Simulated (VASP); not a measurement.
A run of VASP 6.6.1 is set up as follows.

Contents of POSCAR:

```
Si
1.0
    3.8321168108      0.0000000000      0.0000000000
   -1.9160584054      3.3187105084      0.0000000000
    0.0000000000      0.0000000000      6.3412386841
Si
4
Direct
    0.3333333333      0.6666666667      0.0630612447
    0.6666666667      0.3333333333      0.5630612447
    0.3333333333      0.6666666667      0.4369387553
    0.6666666667      0.3333333333      0.9369387553
```

File INCAR.step1:

```
SYSTEM = Si
  PREC = Accurate
  ENCUT = 520
  EDIFF = 1E-5
  ISMEAR = 0
  SIGMA = 0.01
  LREAL = .FALSE.
  LASPH = .TRUE.
  NELM = 80
  ALGO = Normal
  ISIF = 2
  LWAVE = .TRUE.
  LCHARG = .FALSE.
  NBANDS = 16
  GGA = PE
```

INCAR.step2

```
SYSTEM = Si
  PREC = Accurate
  ENCUT = 520
  EDIFF = 1E-6
  ISMEAR = 0
  SIGMA = 0.01
  LREAL = .FALSE.
  LASPH = .TRUE.
  NELM = 80
  ALGO = Normal
  ISIF = 2
  LWAVE = .FALSE.
  LCHARG = .FALSE.
  GGA = PE
  LHFCALC = .TRUE.
  HFSCREEN = 0.2079
  PRECFOCK = Normal
  NBANDS = 16
  ISTART = 1
```

KPOINTS

```
regular mesh
0
G
  6 6 4
  0 0 0
```

Potentials or basis: VASP PAW PBE potentials, release 64 (Si).

Run with:

```bash
$ cat potpaw_PBE.64/Si/POTCAR > POTCAR
$ cp INCAR.step1 INCAR
$ mpirun -np 1 vasp_std > vasp.out
$ cp INCAR.step2 INCAR
$ mpirun -np 1 vasp_std > vasp.out
```

(1) Estimate the largest force.

(2) What does it give for the band gap on the k mesh?

(3) What does it give for the pressure?

Results:

(1) 0.020 eV/Å.

(2) 0.98 eV (least direct gap 1.71 eV).

(3) -0.5 GPa.

Caveat: the PAW data sets were made with another functional, which shifts forces and pressure a little.

The HSE06 single point behind this (4 atoms in its input) needed 44 min of wall time on one MPI rank of virtual AMD Turin. The host was shared with other jobs.
